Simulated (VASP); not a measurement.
Write the native input for VASP 6.6.1 that does the following.

| Property | Result |
| --- | --- |
| Task | single point |
| Functional | PBEsol |
| Potentials or basis | VASP PAW PBE potentials, release 64 (Fe) |
| Cutoff | 520 eV |
| k mesh | 24 × 24 × 14 |
| Occupations | gaussian, width 0.15 eV |
| Spin | no spin polarisation |
| Dipole correction | no |
| Further INCAR settings | ALGO = Fast; EDIFF = 1e-06; NBANDS = 15 |

The structure of Fe lies in POSCAR:

```
Fe
1.0
    2.5027612077      0.0000000000      0.0000000000
   -1.2513806039      2.1674547855      0.0000000000
    0.0000000000      0.0000000000      3.6341973269
Fe
2
Direct
    0.3333333333      0.6666666667      0.2500000000
    0.6666666667      0.3333333333      0.7500000000
```

This cell differs from its parent crystal: ratio of the length along z to the lengths across it x 0.92, volume and fractional coordinates fixed.

One way to write it, as run:

INCAR

```
SYSTEM = Fe
PREC = Accurate ; ENCUT = 520
EDIFF = 1E-6 ; ISMEAR = 0
SIGMA = 0.15 ; LREAL = .False.
LASPH = .True. ; NELM = 100
ALGO = Fast ; ISIF = 2
LWAVE = .False. ; LCHARG = .False.
GGA = PS ; NBANDS = 15
```

KPOINTS

```
regular mesh
0
Gamma
  24 24 14
  0 0 0
```

Potentials or basis: VASP PAW PBE potentials, release 64 (Fe).

Launch:

```sh
$ cat potpaw_PBE.64/Fe/POTCAR > POTCAR
$ mpirun -np 1 vasp_std > vasp.out
```

Results of the run:

```yaml
Pressure: 1.3 GPa
Band_gap_on_the_k_mesh: zero (band 8 reaches 7.92 eV, above the bottom of band 9 at 6.06 eV)
```

Caveat: the PAW data sets were made with another functional, which shifts forces and pressure a little; the run has no spin polarisation.

It took 85 s on 1 thread of AMD EPYC 9R45 96-Core Processor (Zen 5), on a shared host, peak memory 0.2 GiB.
